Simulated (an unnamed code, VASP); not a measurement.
BaS in VASP and in the unnamed code

```
CELL_PARAMETERS angstrom
0.00000 3.30815 3.17944
3.30815 0.00000 3.17944
3.30815 3.30815 0.00000
ATOMIC_POSITIONS crystal
Ba 0.00000 0.00000 0.00000
S 0.50000 0.50000 0.50000
```

Change from the starting cell: epitaxial_xy strain +3.0%.

Alike in both runs: task single point; functional HSE06; k mesh 6 × 6 × 6; no spin polarisation.

|  | VASP | unnamed code |
| --- | --- | --- |
| version | VASP 6.6.1 | unnamed code |
| potentials or method | VASP PAW PBE potentials, release 64 (Ba_sv, S) | plane waves, PAW |
| plane-wave cutoff (eV) | 520 | 420 |
| occupations | gaussian, width 0.01 eV | fixed |
| valence electrons in the cell | 16 | 16 |

```tsv
	VASP	unnamed code	unnamed code less VASP
gap on the k mesh at the Fermi level (eV)	3.03	3.11	+0.087
pressure (GPa)	-1.6	-2.0	-0.42
traceless stress, the component that is largest in VASP (GPa)	1.77	1.61	-0.164
```

The unnamed code's warnings: stress exchange threshold loose, stress scf threshold loose.

Neither program's run includes spin-orbit coupling.

Time and hardware:

- unnamed code: 51 s of wall time on 4 threads of an Arm Neoverse V1, started by `dft run input.yaml --threads 4 --pin off --max-ram 4608MiB --backend cpu --events-out ev --progress --plain --runs-dir out`.

Each run was timed once on a host shared with other jobs, which can slow it. A time includes anything else that the run computed. The unnamed code was a development build. These times show the scale of the cost.
